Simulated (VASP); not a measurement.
A run of VASP 6.6.1 is set up as follows.

The input INCAR:

```
ALGO = Normal ; EDIFF = 1E-6
ENCUT = 600 ; GGA = PE
GGA_COMPAT = F ; ISIF = 2
ISMEAR = 0 ; LASPH = T
LCHARG = F ; LREAL = F
LWAVE = F ; NBANDS = 12
NELM = 120 ; PREC = Accurate
SIGMA = 0.3
```

KPOINTS

```
k-points
0
Gamma
  20 20 20
```

POSCAR

```
Cu
1.0
    0.0000000000      1.7480121327      1.7480121327
    1.7480121327      0.0000000000      1.7480121327
    1.7480121327      1.7480121327      0.0000000000
Cu
1
Direct
    0.0000000000      0.0000000000      0.0000000000
```

Potentials or basis: VASP PAW PBE potentials, release 64 (Cu).

Run with:

```bash
$ cat potpaw_PBE.64/Cu/POTCAR > POTCAR
$ mpirun -np 1 vasp_std > vasp.out
```

(1) What does it give for the pressure?

(2) Predict the band gap on the k mesh.

Answers

(1) 21.7 GPa.

(2) zero (an odd number of electrons rules out a gap without spin polarisation).

Caveat: the cell stands under pressure; so wide a smearing shifts energies and pressures.

The PBE single point behind this took 41 s of wall time on one MPI rank of Intel Xeon 8481C. The host was shared with other jobs, which can slow a run.
